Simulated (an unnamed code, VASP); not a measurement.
# One calculation of RbCl, two programs

File INCAR:

```
ALGO = Normal
EDIFF = 1E-6
ENCUT = 500
GGA = CA
GGA_COMPAT = F
ISIF = 2
ISMEAR = -1
LASPH = T
LCHARG = T
LELF = T
LREAL = F
LVHAR = T
LWAVE = F
NBANDS = 15
NELM = 120
PREC = Accurate
SIGMA = 0.05
```

File KPOINTS:

```
k-points
0
Gamma
  7 7 7
```

POSCAR

```
RbCl
1.0
    0.0000000000      3.2071649199      3.2071649199
    3.2071649199      0.0000000000      3.2071649199
    3.2071649199      3.2071649199      0.0000000000
Rb Cl
1 1
Direct
    0.0000000000      0.0000000000      0.0000000000
    0.5000000000      0.5000000000      0.5000000000
```

input.yaml

```yaml
crystal:
  lattice:
    - [0.0, 3.2071649199, 3.2071649199]
    - [3.2071649199, 0.0, 3.2071649199]
    - [3.2071649199, 3.2071649199, 0.0]
  atoms:
    - { symbol: Rb, position: [0.0, 0.0, 0.0] }
    - { symbol: Cl, position: [0.5, 0.5, 0.5] }
hamiltonian:
  xc: lda
  pseudopotentials: { kind: paw }
kpoints:
  mp_grid: { grid: [7, 7, 7] }
scf:
  occupations: { method: fermi_dirac, width: 0.05 }
output:
  forces: true
  stress: true
  eigenvalues: true
```

Alike in both runs: task single point; functional LDA; k mesh 7 × 7 × 7; occupations fermi-dirac, width 0.05 eV; no spin polarisation.

|  | VASP | unnamed code |
| --- | --- | --- |
| version | VASP 6.6.1 | unnamed code |
| potentials or method | VASP PAW LDA potentials, release 64 (Rb_sv, Cl) | unnamed-code PAW |
| plane-wave cutoff (eV) | 500 | 420 |
| valence electrons in the cell | 16 | 16 |

The unnamed code gave:

* gap on the k mesh at the Fermi level (eV): 4.79
* least direct gap on the mesh (eV): 4.79
* pressure (GPa): -0.4

Q: Estimate VASP's values.

A: gap on the k mesh at the Fermi level (eV): 4.80; least direct gap on the mesh (eV): 4.80; pressure (GPa): -0.3.

LDA's correlation is that of Perdew and Zunger in VASP and of Perdew and Wang (1992) in the unnamed code.

Noted on the unnamed code's run: odd divisions of the mesh miss points on the zone boundary, where band edges often lie, so the gap on the mesh can be too wide.

Run times:

|  | VASP | unnamed code |
| --- | --- | --- |
| wall time | not given | 0.76 s |
| run on | 1 core | 1 thread |
| processor | AMD EPYC 7R13 | Intel Xeon at 2.3 GHz |
| launch command | `mpirun -np 1 vasp_std > vasp.out` | `dft run input.yaml --threads 1 --pin off --max-ram 3584MiB --backend cpu --events-out ev --progress --plain --runs-dir out` |

Each run was timed once on a shared host, so it is rough. A time includes anything else that the run computed. The unnamed code was a development build. These times show the scale of the cost.
